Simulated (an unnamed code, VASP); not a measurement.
**Al2Si: VASP beside the unnamed code**

```
Al Si
1.0
     3.25753    0.00000    0.00000
     0.00000    3.25753    0.00000
     0.00000    0.00000    5.35830
Al Si
2 1
Cartesian
  1.6288 1.6288 1.3721
  1.6288 1.6288 3.9862
  0.0000 0.0000 0.0000
```

Alike in both runs: task relaxation of cell and atoms; functional PBE; k mesh 14 × 14 × 10; occupations tetrahedron; no spin polarisation.

|  | VASP | unnamed code |
| --- | --- | --- |
| version | VASP 6.6.1 | unnamed code |
| potentials or method | VASP PAW PBE potentials, release 64 (Al, Si) | scalar-relativistic, plane waves, PAW |
| plane-wave cutoff (eV) | 500 | 420 |
| valence electrons in the cell | 10 | 10 |

The unnamed code gave:

```
gap on the k mesh at the Fermi level, each at its own relaxed structure (eV)  : none
relaxed volume (Å³/atom)                                                      : 18.96
relaxed length of the cell vector where the two differ most in proportion (Å) : 5.365
```

Q: Estimate VASP's values.

A: gap on the k mesh at the Fermi level, each at its own relaxed structure (eV): none; relaxed volume (Å³/atom): 18.96; relaxed length of the cell vector where the two differ most in proportion (Å): 5.360.

A gap of «none» marks a metal or a gap that the smearing closes. The unnamed code's warnings: band table not solved further, forces under tetrahedra, tetrahedron derivatives may miss energy slope.

Cost of the runs:

- unnamed code: 27 s of wall time on 1 thread of an Arm Neoverse V1, started by `dft run input.yaml --threads 1 --pin off --max-ram 2560MiB --backend cpu --events-out ev --progress --plain --runs-dir out`.

Each time is that of a single run on a host shared with other jobs, which can slow it. The unnamed code's time covers its whole relaxation, of 4 steps. The unnamed code was a development build. These times show the scale of the cost.
